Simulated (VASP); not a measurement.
# Cd3O (Im-3m) in VASP: relaxation of cell and atoms with PBE

Aim: the relaxation of cell and atoms of Cd3O with PBE.

Everything below comes from runs of VASP 6.6.1. Logs are shortened: lines on timing, memory, paths and dates and some standing lists are left out, and cuts for length are marked.

## (1) The cell of the first run

It takes space group Im-3m (No. 229, cubic). The conventional cell has a = 5.485 Å, b = 5.485 Å, c = 5.485 Å, α = 90.00°, β = 90.00°, γ = 90.00°. Within 3.6 Å of Cd (site symmetry 4/mmm) lie 4 Cd at 2.74 Å and 2 O at 2.74 Å. O (site symmetry m-3m) has 6 Cd at 2.74 Å within 3.6 Å.

The cell was generated, and may not be a known phase.

## (2) Relaxation of cell and atoms, PBE

The input, INCAR:

```
PREC     = Accurate       # precision mode
ENCUT    = 600            # plane-wave cutoff, eV
EDIFF    = 1E-7           # SCF threshold, eV
ISMEAR   = 0              # smearing method
SIGMA    = 0.2            # smearing width, eV
LREAL    = F              # projectors in reciprocal space
LASPH    = T              # aspherical terms in the spheres
NELM     = 120            # most SCF steps
ALGO     = Normal         # electronic algorithm
ISIF     = 3              # what is computed and relaxed
LWAVE    = F              # write WAVECAR
LCHARG   = F              # write CHGCAR
GGA      = PE             # functional
IBRION   = 2              # ionic algorithm
NSW      = 36             # ionic steps
EDIFFG   = -0.08          # ionic threshold
GGA_COMPAT= F            
NELMIN   = 4
```

The input, KPOINTS:

```
Automatic mesh
0
Gamma
  5 5 5
```

The input, POSCAR:

```
Cd3O
1.0
   -2.7423485000      2.7423485000      2.7423485000
    2.7423485000     -2.7423485000      2.7423485000
    2.7423485000      2.7423485000     -2.7423485000
Cd O
3 1
Direct
    0.0000000000      0.5000000000      0.5000000000
    0.5000000000      0.0000000000      0.5000000000
    0.5000000000      0.5000000000      0.0000000000
    0.0000000000      0.0000000000      0.0000000000
```

Potentials or basis: VASP PAW PBE potentials, release 64 (Cd, O).

Launch:

```bash
cat potpaw_PBE.64/Cd/POTCAR potpaw_PBE.64/O/POTCAR > POTCAR
mpirun -np 1 vasp_std > vasp.out
```

OUTCAR:

```text
PREC = Accurate
   ENCUT = 600
   EDIFF = 1E-7
   ISMEAR = 0
   LREAL = F
   LASPH = T
   NELM = 120
   ISIF = 3
   GGA = PE
   IBRION = 2
   NSW = 36
   EDIFFG = -0.08
   NELMIN = 4

 ion  position               nearest neighbor table
   1  0.000  0.500  0.500-   2 2.74   3 2.74   4 2.74   4 2.74   3 2.74   2 2.74
   2  0.500  0.000  0.500-   1 2.74   3 2.74   4 2.74   3 2.74   4 2.74   1 2.74
   3  0.500  0.500  0.000-   1 2.74   2 2.74   4 2.74   2 2.74   1 2.74   4 2.74
   4  0.000  0.000  0.000-   1 2.74   2 2.74   3 2.74   1 2.74   2 2.74   3 2.74

  LATTYP: Found a body centered cubic cell.
 ALAT       =     5.4846970000

  Lattice vectors:

 A1 = (  -2.7423485000,   2.7423485000,   2.7423485000)
 A2 = (   2.7423485000,  -2.7423485000,   2.7423485000)
 A3 = (   2.7423485000,   2.7423485000,  -2.7423485000)

Analysis of symmetry for initial positions (statically):
=====================================================================
 Subroutine PRICEL returns:
 Original cell was already a primitive cell.

 Routine SETGRP: Setting up the symmetry group for a
 body centered cubic supercell.

 Subroutine GETGRP returns: Found 48 space group operations
 (whereof 48 operations were pure point group operations)
 out of a pool of 48 trial point group operations.

The static configuration has the point symmetry O_h .

Analysis of symmetry for dynamics (positions and initial velocities):
=====================================================================
 Subroutine PRICEL returns:
 Original cell was already a primitive cell.

 Routine SETGRP: Setting up the symmetry group for a
 body centered cubic supercell.

 Subroutine GETGRP returns: Found 48 space group operations
 (whereof 48 operations were pure point group operations)
 out of a pool of 48 trial point group operations.

The dynamic configuration has the point symmetry O_h .

 Subroutine INISYM returns: Found 48 space group operations
 (whereof 48 operations are pure point group operations),
 and found     1 'primitive' translations

----------------------------------------------------------------------------------------

                                     Primitive cell

  volume of cell :      82.4951

  direct lattice vectors                    reciprocal lattice vectors
    -2.742348500  2.742348500  2.742348500     0.000000000  0.182325478  0.182325478
     2.742348500 -2.742348500  2.742348500     0.182325478  0.000000000  0.182325478
     2.742348500  2.742348500 -2.742348500     0.182325478  0.182325478  0.000000000

  length of vectors
     4.749886934  4.749886934  4.749886934     0.257847163  0.257847163  0.257847163

  position of ions in fractional coordinates (direct lattice)
     0.000000000  0.500000000  0.500000000
     0.500000000  0.000000000  0.500000000
     0.500000000  0.500000000  0.000000000
     0.000000000  0.000000000  0.000000000

  ion indices of the primitive-cell ions
   primitive index   ion index
                 1           1
                 2           2
                 3           3
                 4           4

----------------------------------------------------------------------------------------

 KPOINTS: Automatic mesh

Automatic generation of k-mesh.
 Grid dimensions read from file:
 generate k-points for:    5    5    5

 Generating k-lattice:

  Cartesian coordinates                     Fractional coordinates (reciprocal lattice)
[... 46 lines left out ...]
   LREAL  =      F    real-space projection
   EDIFFG = -.8E-01   stopping-criterion for IOM
   NSW    =     36    number of steps for IOM
   IBRION =      2    ionic relax: 0-MD 1-quasi-New 2-CG
   NFREE  =      1    steps in history (QN), initial steepest desc. (CG)
   ISIF   =      3    stress and relaxation
   ISYM   =      2    0-nonsym 1-usesym 2-fastsym
   POTIM  = 0.5000    time-step for ionic-motion
   TEBEG  =    0.0;   TEEND  =   0.0 temperature during run
   PSTRESS=    0.0 pullay stress
   NELECT =      42.0000    total number of electrons
   NUPDOWN=      -1.0000    fix difference up-down
   EMIN   =  10.00;   EMAX   =-10.00  energy-range for DOS
   EFERMI =   0.00;   METHOD = LEGACY
   ISMEAR =     0;   SIGMA  =   0.20  broadening in eV -4-tet -1-fermi 0-gaus
   EFERMI_NEDOS =   21; number of points for ismear=-14 and -15
   IALGO  =     38    algorithm
   IMIX   =      4    mixing-type and parameters
     AMIX     =   0.40;   BMIX     =  1.00
     AMIX_MAG =   1.60;   BMIX_MAG =  1.00
  volume/ion in A,a.u.               =      20.62       139.18
  Fermi-wavevector in a.u.,A,eV,Ry     =   1.307220  2.470287 23.249957  1.708824
  Thomas-Fermi vector in A             =   2.437969
   LORBIT       =      0    0 simple, 1 ext, 2 COOP (PROOUT), +10 PAW based schemes
   GGA     = PE    functional components
   LHFCALC =     F    Hartree Fock is set to
   AEXX    =    0.0000 exact exchange contribution
   IVDW    =     0    specifies the selected vdW correction
   LEPSILON=     F    determine dielectric tensor
   LRPA    =     F    only Hartree local field effects (RPA)
 conjugate gradient relaxation of ions
 non-spin polarized calculation
 Gauss-broadening in eV      SIGMA  =   0.20
  energy-cutoff  :      600.00
  volume of cell :       82.50
 maximum number of plane-waves:      2771
 NGX is ok and might be reduce to    40

--------------------------------------- Ionic step        1  -------------------------------------------

 number of electron      42.0000009 magnetization

 Free energy of the ion-electron system (eV)
  ---------------------------------------------------
  ext. energy  EPLUGINS =         0.00000000
  ---------------------------------------------------
  free energy    TOTEN  =        -6.62608205 eV

  energy without entropy =       -6.55390832  energy(sigma->0) =       -6.58999519

------------------------ aborting loop because EDIFF is reached ----------------------------------------

  FORCE on cell =-STRESS in cart. coord.  units (eV):
  Direction    XX          YY          ZZ          XY          YZ          ZX
  --------------------------------------------------------------------------------------
  -------------------------------------------------------------------------------------
  Total        1.0264431      1.0264431      1.0264431      0.0000000     -0.0000000      0.0000000
  in kB       19.9350588     19.9350588     19.9350588      0.0000000     -0.0000000      0.0000000
  external PRESSURE =      19.9350588 kB  Pullay stress =       0.0000000 kB

 VOLUME and BASIS-vectors are now :
 -----------------------------------------------------------------------------
  energy-cutoff  :      600.00
  volume of cell :       82.50
      direct lattice vectors                 reciprocal lattice vectors
    -2.742348500  2.742348500  2.742348500     0.000000000  0.182325478  0.182325478
     2.742348500 -2.742348500  2.742348500     0.182325478  0.000000000  0.182325478
     2.742348500  2.742348500 -2.742348500     0.182325478  0.182325478  0.000000000

 POSITION                                       TOTAL-FORCE (eV/Angst)
 -----------------------------------------------------------------------------------
      2.74235      0.00000      0.00000        -0.000000      0.000000     -0.000000
      0.00000      2.74235      0.00000         0.000000     -0.000000      0.000000
      0.00000      0.00000      2.74235         0.000000     -0.000000     -0.000000
      0.00000      0.00000      0.00000        -0.000000      0.000000     -0.000000
 -----------------------------------------------------------------------------------
    total drift:                               -0.000000     -0.000000      0.000000

  FREE ENERGIE OF THE ION-ELECTRON SYSTEM (eV)
  ---------------------------------------------------
  free  energy   TOTEN  =        -6.6260820540 eV

  energy  without entropy=       -6.5539083231  energy(sigma->0) =       -6.58999519

--------------------------------------- Ionic step        2  -------------------------------------------

 number of electron      41.9999976 magnetization

 Free energy of the ion-electron system (eV)
  ---------------------------------------------------
  ext. energy  EPLUGINS =         0.00000000
  ---------------------------------------------------
  free energy    TOTEN  =        -6.64442754 eV

  energy without entropy =       -6.57165916  energy(sigma->0) =       -6.60804335

 E-fermi :   1.1071     XC(G=0): -10.1067

 val. band max:        1.0615084965   @ k =   0.4000   0.2000   0.0000
 cond. band min:       1.1230424787   @ k =   0.4000   0.2000   0.0000
 fundamental gap:      0.0615339822
 Fermi energy:         1.1070916140

 k-point     1 :       0.0000    0.0000    0.0000
  band No.  band energies     occupation
      1     -14.8388      2.00000
      2      -8.4389      2.00000
      3      -8.4389      2.00000
      4      -7.9720      2.00000
      5      -7.9720      2.00000
      6      -7.9720      2.00000
[... 269 lines left out ...]
     24       2.2200      0.00000
     25       6.4050      0.00000

------------------------ aborting loop because EDIFF is reached ----------------------------------------

  FORCE on cell =-STRESS in cart. coord.  units (eV):
  Direction    XX          YY          ZZ          XY          YZ          ZX
  --------------------------------------------------------------------------------------
  -------------------------------------------------------------------------------------
  Total       -0.0114193     -0.0114193     -0.0114193     -0.0000000     -0.0000000     -0.0000000
  in kB       -0.2137433     -0.2137433     -0.2137433     -0.0000000     -0.0000000     -0.0000000
  external PRESSURE =      -0.2137433 kB  Pullay stress =       0.0000000 kB

 VOLUME and BASIS-vectors are now :
 -----------------------------------------------------------------------------
  energy-cutoff  :      600.00
  volume of cell :       85.60
      direct lattice vectors                 reciprocal lattice vectors
    -2.776297635  2.776297635  2.776297635     0.000000000  0.180095964  0.180095964
     2.776297635 -2.776297635  2.776297635     0.180095964  0.000000000  0.180095964
     2.776297635  2.776297635 -2.776297635     0.180095964  0.180095964  0.000000000

 POSITION                                       TOTAL-FORCE (eV/Angst)
 -----------------------------------------------------------------------------------
      0.00000      2.77630      2.77630         0.000000      0.000000      0.000000
      0.00000      2.77630      0.00000        -0.000000     -0.000000     -0.000000
      0.00000      0.00000      2.77630        -0.000000     -0.000000      0.000000
      2.77630     -2.77630      2.77630         0.000000      0.000000     -0.000000
 -----------------------------------------------------------------------------------
    total drift:                               -0.000000     -0.000000      0.000000

  FREE ENERGIE OF THE ION-ELECTRON SYSTEM (eV)
  ---------------------------------------------------
  free  energy   TOTEN  =        -6.6444275442 eV

  energy  without entropy=       -6.5716591618  energy(sigma->0) =       -6.60804335

 reached required accuracy - stopping structural energy minimisation
```

Wall time 37 s (1 thread of Intel Xeon 8481C, shared host); peak memory 0.25 GiB.

What came out:

* Free energy: -6.6444 eV
* Relaxed volume: 21.40 Å³/atom
* Relaxed cell: a = 4.809 Å, b = 4.809 Å, c = 4.809 Å, α = 109.47°, β = 109.47°, γ = 109.47°
* Space group after relaxing (to 0.1 Å): Im-3m (No. 229)
* Energy gained by relaxing: 4.6 meV/atom
* Ionic steps: 2
* Pressure after relaxing: 0.0 GPa
* Band gap on the k mesh: zero (bands 21 and 22 overlap by 2.47 eV)

Step by step:
```tsv
step	energy change (eV)	largest force (eV/Å)	pressure (GPa)	volume (Å³)
1	0.0000	0.0000	1.99	82.50
2	-0.0183	0.0000	-0.02	85.60
```

Final structure:
```
Cd O
1.0
    -2.77630    2.77630    2.77630
     2.77630   -2.77630    2.77630
     2.77630    2.77630   -2.77630
Cd O
3 1
Direct
  0.00000 0.50000 0.50000
  0.50000 0.00000 0.50000
  0.50000 0.50000 0.00000
  0.00000 0.00000 0.00000
```

The gap in the log of VASP goes by the Fermi energy; the results here count the filled bands.